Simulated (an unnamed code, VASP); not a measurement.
# One calculation of NbAgTe2Br3, two programs

File INCAR:

```
SYSTEM = NbAgTe2Br3
ALGO     = Normal         ! electronic algorithm
EDIFF    = 1E-6           ! SCF threshold, eV
EDIFFG   = -0.08          ! ionic threshold
ENCUT    = 600            ! plane-wave cutoff, eV
GGA      = PE             ! functional
IBRION   = 2              ! ionic algorithm
ISIF     = 3              ! what is computed and relaxed
ISMEAR   = 0              ! smearing method
LASPH    = .TRUE.         ! aspherical terms in the spheres
LCHARG   = .FALSE.        ! write CHGCAR
LREAL    = .FALSE.        ! projectors in reciprocal space
LWAVE    = .FALSE.        ! write WAVECAR
NELM     = 60             ! most SCF steps
NSW      = 36             ! ionic steps
PREC     = Accurate       ! precision mode
SIGMA    = 0.15           ! smearing width, eV
```

Contents of KPOINTS:

```
k-points
0
G
  3 3 2
  0 0 0
```

Contents of POSCAR:

```
NbAgTe2Br3
1.0
    5.5585797100      0.0000000000      0.0000000000
   -2.7792898600      4.8138712400      0.0000000000
    0.0000000000      0.0000000000      8.1501882300
Nb Ag Te Br
1 1 2 3
Direct
    0.0000000000      0.0000000000      0.0000000000
    0.0000000000      0.0000000000      0.5000000000
    0.3333333300      0.6666666700      0.2741323300
    0.6666666700      0.3333333300      0.7258676700
    0.5000000000      0.0000000000      0.0000000000
    0.0000000000      0.5000000000      0.0000000000
    0.5000000000      0.5000000000      0.0000000000
```

Input for the unnamed code:

```yaml
crystal:
  lattice:
    - [5.55857971, 0.0, 0.0]
    - [-2.77928986, 4.81387124, 0.0]
    - [0.0, 0.0, 8.15018823]
  atoms:
    - { symbol: Nb, position: [0.0, 0.0, 0.0] }
    - { symbol: Ag, position: [0.0, 0.0, 0.5] }
    - { symbol: Te, position: [0.33333333, 0.66666667, 0.27413233] }
    - { symbol: Te, position: [0.66666667, 0.33333333, 0.72586767] }
    - { symbol: Br, position: [0.5, 0.0, 0.0] }
    - { symbol: Br, position: [0.0, 0.5, 0.0] }
    - { symbol: Br, position: [0.5, 0.5, 0.0] }
basis:
  ecutwfc: 420
kpoints:
  mp_grid: { grid: [3, 3, 2] }
hamiltonian:
  xc: pbe
scf:
  occupations: { method: gaussian, width: 0.15 }
  lower_state_search: "off"
output:
  forces: true
  stress: true
  eigenvalues: true
relax:
  adjacent_minimum: "off"
  f_tol: 0.08
  max_steps: 16
  cell: { stress_tol: 0.8 }
```

Alike in both runs: task relaxation of cell and atoms; functional PBE; k mesh 3 × 3 × 2; occupations gaussian, width 0.15 eV; no spin polarisation.

|  | VASP | unnamed code |
| --- | --- | --- |
| version | VASP 6.6.1 | unnamed code |
| potentials or method | VASP PAW PBE potentials, release 64 (Nb_sv, Ag, Te, Br) | scalar-relativistic, plane waves, PAW |
| plane-wave cutoff (eV) | 600 | 420 |
| valence electrons in the cell | 57 | 85 |

```tsv
	VASP	unnamed code	unnamed code less VASP
gap on the k mesh at the Fermi level, each at its own relaxed structure (eV)	none	none	-
relaxed volume (Å³/atom)	25.88	25.66	-0.217
relaxed length of the cell vector where the two differ most in proportion (Å)	6.097	6.051	-0.0461
```

A gap of «none» marks a metal or a gap that the smearing closes. VASP's potentials hold 57 valence electrons a cell and the unnamed code's 85, so a difference there can come from the potentials and not from the codes.

The k mesh is coarse, so the values compare programs but aren't converged. Spin-orbit coupling is off throughout. Noted on VASP's run: the volume moved by over 15 %.

Cost of the runs:

- unnamed code: 53 s of wall time on 1 thread of an Arm Neoverse V2, started by `dft run input.yaml --threads 1 --pin off --max-ram 2560MiB --backend cpu --events-out ev --progress --plain --runs-dir out`.

Each run was timed once on a shared host, so it is rough. The unnamed code's time covers its whole relaxation, of 12 steps. The unnamed code was a development build.
